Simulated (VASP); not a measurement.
# Sn (P-1) in VASP: single point with r2SCAN+D3(BJ)

Aim: the single point of Sn with r2SCAN+D3(BJ).

Everything below comes from runs of VASP 6.6.1. Logs are shortened: lines on timing, memory, paths and dates and some standing lists are left out, and cuts for length are marked.

### Step 1. The cell of the first run

The typed cell holds 2 atoms: a = 4.455 Å, b = 4.455 Å, c = 4.455 Å, α = 97.40°, β = 97.40°, γ = 137.92°.

### Step 2. Single point, r2SCAN+D3(BJ)

The input, POSCAR:

```
Sn
1.0
   -2.9401404553      2.9401404553      1.5993019889
    2.9401404553     -2.9401404553      1.5993019889
    2.9401404553      2.9401404553     -1.5993019889
Sn
2
Direct
    0.0146951708     -0.0030825514     -0.0048007911
    0.7353047535      0.2530825531      0.5048007136
```

The input, INCAR.step1:

```
ALGO = Normal
EDIFF = 1E-5
ENCUT = 440
GGA = PE
GGA_COMPAT = F
ISMEAR = 1
LASPH = T
LCHARG = F
LREAL = F
LWAVE = T
NBANDS = 21
NELM = 120
PREC = Accurate
SIGMA = 0.15
```

The input, INCAR.step2:

```
ALGO = Normal
EDIFF = 1E-6
ENCUT = 440
GGA_COMPAT = F
ISIF = 2
ISMEAR = 1
ISTART = 1
IVDW = 12
LASPH = T
LCHARG = F
LMIXTAU = T
LREAL = F
LWAVE = F
METAGGA = R2SCAN
NBANDS = 21
NELM = 120
PREC = Accurate
SIGMA = 0.15
VDW_A1 = 0.49484001
VDW_A2 = 5.73083694
VDW_S6 = 1.0
VDW_S8 = 0.78981345
```

The input, KPOINTS:

```
k-points
0
Gamma
  8 8 8
```

Potentials or basis: VASP PAW PBE potentials, release 64 (Sn_d).

The run is started by

```sh
$ cat potpaw_PBE.64/Sn_d/POTCAR > POTCAR
$ cp INCAR.step1 INCAR
$ mpirun -np 1 vasp_std > vasp.out
$ cp INCAR.step2 INCAR
$ mpirun -np 1 vasp_std > vasp.out
```

OUTCAR:

```text
EDIFF = 1E-6
   ENCUT = 440
   ISIF = 2
   ISMEAR = 1
   ISTART = 1
   IVDW = 12
   LASPH = T
   LREAL = F
   METAGGA = R2SCAN
   NELM = 120
   PREC = Accurate
 IVDW          = 12

 ion  position               nearest neighbor table
   1  0.015  0.997  0.995-   2 2.93   2 2.96   2 3.11   2 3.19   2 3.66
   2  0.735  0.253  0.505-   1 2.93   1 2.96   1 3.11   1 3.19   1 3.66

  LATTYP: Found a body centered tetragonal cell.
 ALAT       =     5.8802809106
 C/A-ratio  =     0.5439542815

  Lattice vectors:

 A1 = (  -2.9401404553,   2.9401404553,   1.5993019889)
 A2 = (   2.9401404553,  -2.9401404553,   1.5993019889)
 A3 = (   2.9401404553,   2.9401404553,  -1.5993019889)

Analysis of symmetry for initial positions (statically):
=====================================================================
 Subroutine PRICEL returns:
 Original cell was already a primitive cell.

 Routine SETGRP: Setting up the symmetry group for a
 body centered tetragonal supercell.

 Subroutine GETGRP returns: Found  2 space group operations
 (whereof  1 operations were pure point group operations)
 out of a pool of 16 trial point group operations.

The static configuration has the point symmetry C_1 .
 The point group associated with its full space group is S_2 .

Analysis of symmetry for dynamics (positions and initial velocities):
=====================================================================
 Subroutine PRICEL returns:
 Original cell was already a primitive cell.

 Routine SETGRP: Setting up the symmetry group for a
 body centered tetragonal supercell.

 Subroutine GETGRP returns: Found  2 space group operations
 (whereof  1 operations were pure point group operations)
 out of a pool of 16 trial point group operations.

The dynamic configuration has the point symmetry C_1 .
 The point group associated with its full space group is S_2 .

 Subroutine INISYM returns: Found  2 space group operations
 (whereof  1 operations are pure point group operations),
 and found     1 'primitive' translations

----------------------------------------------------------------------------------------

                                     Primitive cell

  volume of cell :      55.3002

  direct lattice vectors                    reciprocal lattice vectors
    -2.940140455  2.940140455  1.599301989     0.000000000  0.170059903  0.312636390
     2.940140455 -2.940140455  1.599301989     0.170059903  0.000000000  0.312636390
[... 83 lines left out ...]
   ENCUT  =  440.0 eV  32.34 Ry    5.69 a.u.   7.62  7.62  7.62*2*pi/ulx,y,z
   NELM   =    120;   NELMIN=  2; NELMDL=  0     # of ELM steps
   EDIFF  = 0.1E-05   stopping-criterion for ELM
   LREAL  =      F    real-space projection
   EDIFFG = 0.1E-04   stopping-criterion for IOM
   NSW    =      0    number of steps for IOM
   IBRION =     -1    ionic relax: 0-MD 1-quasi-New 2-CG
   NFREE  =      0    steps in history (QN), initial steepest desc. (CG)
   ISIF   =      2    stress and relaxation
   ISYM   =      2    0-nonsym 1-usesym 2-fastsym
   POTIM  = 0.5000    time-step for ionic-motion
   TEBEG  =    0.0;   TEEND  =   0.0 temperature during run
   PSTRESS=    0.0 pullay stress
   NELECT =      28.0000    total number of electrons
   NUPDOWN=      -1.0000    fix difference up-down
   EMIN   =  10.00;   EMAX   =-10.00  energy-range for DOS
   EFERMI =   0.00;   METHOD = LEGACY
   ISMEAR =     1;   SIGMA  =   0.15  broadening in eV -4-tet -1-fermi 0-gaus
   EFERMI_NEDOS =   21; number of points for ismear=-14 and -15
   IALGO  =     38    algorithm
   IMIX   =      4    mixing-type and parameters
     AMIX     =   0.40;   BMIX     =  1.00
     AMIX_MAG =   1.60;   BMIX_MAG =  1.00
  volume/ion in A,a.u.               =      27.65       186.59
  Fermi-wavevector in a.u.,A,eV,Ry     =   1.304824  2.465760 23.164816  1.702566
  Thomas-Fermi vector in A             =   2.435734
   LORBIT       =      0    0 simple, 1 ext, 2 COOP (PROOUT), +10 PAW based schemes
   METAGGA = R2SCAN    functional components
   LHFCALC =     F    Hartree Fock is set to
   AEXX    =    0.0000 exact exchange contribution
   IVDW    =    12    specifies the selected vdW correction
   LEPSILON=     F    determine dielectric tensor
   LRPA    =     F    only Hartree local field effects (RPA)
 non-spin polarized calculation
 Methfessel and Paxton  Order N= 1 SIGMA  =   0.15
  energy-cutoff  :      440.00
  volume of cell :       55.30
 maximum number of plane-waves:      1188
   NGX = 15   NGY = 15   NGZ = 15

 number of electron      27.9999995 magnetization

 Free energy of the ion-electron system (eV)
  ---------------------------------------------------
  ext. energy  EPLUGINS =         0.00000000
  ---------------------------------------------------
  free energy    TOTEN  =       -49.18805606 eV

  energy without entropy =      -49.18653867  energy(sigma->0) =      -49.18755026

 E-fermi :   7.6739     XC(G=0): -11.0255

 val. band max:        7.6671112301   @ k =   0.1250   0.5000   0.3750
 cond. band min:       7.6833604841   @ k =   0.5000  -0.2500  -0.3750
 fundamental gap:      0.0162492540
 Fermi energy:         7.6739252676

 k-point     1 :       0.0000    0.0000    0.0000
  band No.  band energies     occupation
      1     -14.6646      2.00000
      2     -14.5718      2.00000
      3     -14.5237      2.00000
      4     -14.5153      2.00000
      5     -14.3584      2.00000
      6     -14.3522      2.00000
[... 565 lines left out ...]
     20      14.9675      0.00000
     21      16.7738      0.00000

 [... further k-points ...]

------------------------ aborting loop because EDIFF is reached ----------------------------------------

 Edisp (eV)   -0.35789

 E8    (eV) :    -0.1379

  FORCE on cell =-STRESS in cart. coord.  units (eV):
  Direction    XX          YY          ZZ          XY          YZ          ZX
  --------------------------------------------------------------------------------------
  -------------------------------------------------------------------------------------
  Total      -0.35556    -0.34062     0.09348    -0.00165     0.15616     0.22677
  in kB     -10.30131    -9.86848     2.70830    -0.04778     4.52432     6.57000
  external pressure =       -5.82 kB  Pullay stress =        0.00 kB

 VOLUME and BASIS-vectors are now :
 -----------------------------------------------------------------------------
  energy-cutoff  :      440.00
  volume of cell :       55.30
      direct lattice vectors                 reciprocal lattice vectors
    -2.940140455  2.940140455  1.599301989     0.000000000  0.170059903  0.312636390
     2.940140455 -2.940140455  1.599301989     0.170059903  0.000000000  0.312636390
     2.940140455  2.940140455 -1.599301989     0.170059903  0.170059903  0.000000000

 POSITION                                       TOTAL-FORCE (eV/Angst)
 -----------------------------------------------------------------------------------
      5.81390      0.03815      0.02625         0.394684     -0.275936      0.017034
      0.06638      2.90199      0.77340        -0.394684      0.275936     -0.017034
 -----------------------------------------------------------------------------------
    total drift:                               -0.000000      0.000000      0.000000

  FREE ENERGIE OF THE ION-ELECTRON SYSTEM (eV)
  ---------------------------------------------------
  free  energy   TOTEN  =       -49.5459509059 eV

  energy  without entropy=      -49.5444335164  energy(sigma->0) =      -49.54544511
```

OSZICAR.step1:

```text
N       E                     dE             d eps       ncg     rms          rms(c)
DAV:   1     0.213284162184E+03    0.21328E+03   -0.13161E+04 11142   0.188E+03
DAV:   2     0.144416103449E+02   -0.19884E+03   -0.19469E+03 11015   0.427E+02
DAV:   3    -0.689570104520E+01   -0.21337E+02   -0.21195E+02 12670   0.130E+02
DAV:   4    -0.754375099833E+01   -0.64805E+00   -0.64762E+00 12444   0.254E+01
DAV:   5    -0.756948385680E+01   -0.25733E-01   -0.25732E-01 15419   0.471E+00    0.234E+00
DAV:   6    -0.755317986550E+01    0.16304E-01   -0.31290E-02 14843   0.246E+00    0.131E+00
DAV:   7    -0.754921560648E+01    0.39643E-02   -0.19410E-02 14785   0.193E+00    0.166E-01
DAV:   8    -0.754917522192E+01    0.40385E-04   -0.23764E-03 13086   0.623E-01    0.360E-02
DAV:   9    -0.754918162617E+01   -0.64042E-05   -0.79652E-05 13602   0.851E-02
   1 F= -.75491816E+01 E0= -.75487374E+01  d E =-.133273E-02
```

Run time: 19 min. Hardware: 1 thread of Oxide Virtual Turin-like, shared host; peak memory 0.28 GiB.

What came out:

* Free energy: -49.5460 eV
* Pressure: -0.6 GPa
* Largest force: 0.482 eV/Å
* Band gap on the k mesh: zero (bands 14 and 15 overlap by 3.80 eV)
* Dispersion energy per atom: -0.179 eV

Forces on the atoms (eV/Å):
```
Sn   0.395 -0.276  0.017
Sn  -0.395  0.276 -0.017
```

Levels at points of the mesh, in eV from the Fermi level:
| k point | band 11 | band 12 | band 13 | band 14 | band 15 | band 16 | band 17 | band 18 |
| --- | --- | --- | --- | --- | --- | --- | --- | --- |
| (0.00, 0.00, 0.00) | -11.54 | -3.70 | -2.14 | -2.06 | 3.27 | 6.45 | 6.61 | 7.11 |
| (0.50, 0.00, 0.00) | -7.06 | -5.80 | -2.19 | -1.87 | -1.14 | 2.33 | 3.09 | 5.06 |
| (0.50, 0.00, 0.50) | -7.33 | -5.24 | -2.55 | -1.83 | -1.19 | 2.45 | 3.24 | 4.61 |
| (0.00, 0.50, 0.50) | -7.24 | -5.48 | -2.38 | -1.85 | -1.02 | 2.21 | 3.28 | 4.61 |
| (0.00, 0.50, 0.00) | -7.04 | -5.77 | -2.21 | -1.87 | -1.36 | 2.59 | 3.00 | 5.37 |
| (0.50, 0.50, 0.00) | -9.61 | -8.78 | 0.06 | 1.04 | 1.63 | 1.92 | 6.35 | 6.35 |
| (0.00, 0.00, 0.50) | -9.33 | -9.11 | 0.36 | 0.60 | 1.86 | 1.92 | 6.29 | 6.37 |
| (0.50, 0.50, 0.50) | -7.90 | -7.85 | -4.90 | -4.84 | 5.13 | 5.47 | 9.78 | 9.79 |

Caveat: the PAW data sets were made with another functional, which shifts forces and pressure a little; spin-orbit coupling is left out, which moves the levels of the heavy elements.
